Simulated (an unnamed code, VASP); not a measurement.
Si3Sn: VASP beside the unnamed code

```
CELL_PARAMETERS angstrom
0.00000 3.29952 3.29952
3.29952 0.00000 3.29952
3.29952 3.29952 0.00000
ATOMIC_POSITIONS crystal
Si 0.50000 0.50000 0.50000
Si 0.25000 0.25000 0.25000
Si 0.75000 0.75000 0.75000
Sn 0.00000 0.00000 0.00000
```

Alike in both runs: functional r2SCAN; k mesh 12 × 12 × 12; occupations gaussian, width 0.1 eV; no spin polarisation.

The unnamed code relaxed the structure, and its values are those at the end. VASP's run is a single point on that final structure, the one shown.

|  | VASP | unnamed code |
| --- | --- | --- |
| version | VASP 6.6.1 | unnamed code |
| potentials or method | VASP PAW PBE potentials, release 64 (Si, Sn_d), cutoff 550 eV | scalar-relativistic, plane waves, PAW |
| valence electrons in the cell | 26 | 26 |

|  | VASP | unnamed code | unnamed code less VASP |
| --- | --- | --- | --- |
| gap on the k mesh at the Fermi level (eV) | none | none | - |
| pressure (GPa) | 0.1 | 0.0 | -0.06 |

VASP's potentials were made for PBE, not for r2SCAN. A gap of «none» marks a metal or a gap that the smearing closes.

Time and hardware:

|  | VASP | unnamed code |
| --- | --- | --- |
| wall time | not given | 54 s |
| run on | 1 core | 1 thread |
| processor | AMD EPYC 9R45 (Zen 5) | Arm Neoverse V2 |
| launch command | `mpirun -np 1 vasp_std > vasp.out` | `dft run input.yaml --threads 1 --pin off --max-ram 2560MiB --backend cpu --events-out ev --progress --plain --runs-dir out` |

Each run was timed once on a shared host, so it is rough. The unnamed code's time covers its whole relaxation, of 4 steps. The unnamed code was a development build.
